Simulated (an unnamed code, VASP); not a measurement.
# Two plane-wave programs on CdSe

POSCAR

```
CdSe
1.0
    4.3000000000      0.0000000000      0.0000000000
   -2.1500000000      3.7239092363      0.0000000000
    0.0000000000      0.0000000000      7.0110000000
Cd Se
2 2
Direct
    0.3333333333      0.6666666667      0.0000000000
    0.6666666667      0.3333333333      0.5000000000
    0.3333333333      0.6666666667      0.3760000000
    0.6666666667      0.3333333333      0.8760000000
```

INCAR.step1

```
ALGO = Normal ; EDIFF = 1E-4
ENCUT = 600 ; GGA = PE
ISMEAR = 0 ; LASPH = True
LCHARG = False ; LREAL = False
LWAVE = True ; NELM = 100
PREC = Accurate ; SIGMA = 0.02
```

File INCAR.step2:

```
ALGO = Normal ; EDIFF = 1E-6
EDIFFG = -0.002 ; ENCUT = 600
IBRION = 2 ; ISIF = 3
ISMEAR = 0 ; ISTART = 1
LASPH = True ; LCHARG = False
LMIXTAU = True ; LREAL = False
LWAVE = False ; METAGGA = R2SCAN
NELM = 100 ; NSW = 100
PREC = Accurate ; SIGMA = 0.02
```

The input KPOINTS:

```
k-points
0
Gamma
  9 9 4
```

Input for the unnamed code:

```yaml
crystal:
  lattice:
    - [4.3, 0.0, 0.0]
    - [-2.15, 3.7239092363, 0.0]
    - [0.0, 0.0, 7.011]
  atoms:
    - { symbol: Cd, position: [0.3333333333, 0.6666666667, 0.0] }
    - { symbol: Cd, position: [0.6666666667, 0.3333333333, 0.5] }
    - { symbol: Se, position: [0.3333333333, 0.6666666667, 0.376] }
    - { symbol: Se, position: [0.6666666667, 0.3333333333, 0.876] }
basis:
  ecutwfc: 500
kpoints:
  mp_grid: { grid: [9, 9, 4] }
hamiltonian:
  xc: r2scan
  pseudopotentials: { kind: paw, paw: { folder: soft_1 } }
scf:
  occupations: { method: gaussian, width: 0.02 }
output:
  forces: true
  stress: true
  eigenvalues: true
  write_density: true
  write_potential: true
  elf: true
  volumetric_format: npy
relax:
  adjacent_minimum: "off"
  f_tol: 0.002
  max_steps: 80
  cell: { stress_tol: 0.02 }
```

Alike in both runs: task relaxation of cell and atoms; functional r2SCAN; k mesh 9 × 9 × 4; occupations gaussian, width 0.02 eV; no spin polarisation.

```csv
,VASP,unnamed code
version,VASP 6.6.1,unnamed code
potentials or method,"VASP PAW PBE potentials, release 64 (Cd, Se)","scalar-relativistic, plane waves, PAW"
plane-wave cutoff (eV),600,500
valence electrons in the cell,36,72
```

VASP gave:

```
gap on the k mesh at the Fermi level, each at its own relaxed structure (eV)  : 1.09
relaxed volume (Å³/atom)                                                      : 28.98
relaxed length of the cell vector where the two differ most in proportion (Å) : 4.346
```

Estimate the unnamed code's values.

gap on the k mesh at the Fermi level, each at its own relaxed structure (eV): 1.10; relaxed volume (Å³/atom): 28.86; relaxed length of the cell vector where the two differ most in proportion (Å): 4.340.

VASP's potentials were made for PBE, not for r2SCAN. VASP's potentials hold 36 valence electrons a cell and the unnamed code's 72, so a difference there can come from the potentials and not from the codes.

Run times:

|  | unnamed code | VASP |
| --- | --- | --- |
| wall time | 144 s | not given |
| run on | 4 threads | 1 core |
| processor | AMD EPYC (Zen 3) | AMD EPYC 7R13 (Zen 3) |
| launch command | `dft run input.yaml --threads 4 --pin off --max-ram 10240MiB --backend cpu --events-out ev --progress --plain --runs-dir out` | `mpirun -np 1 vasp_std > vasp.out` |

Each run was timed once on a shared host, so it is rough. The unnamed code's time covers its whole relaxation, of 5 steps. The unnamed code was a development build. These times show the scale of the cost.
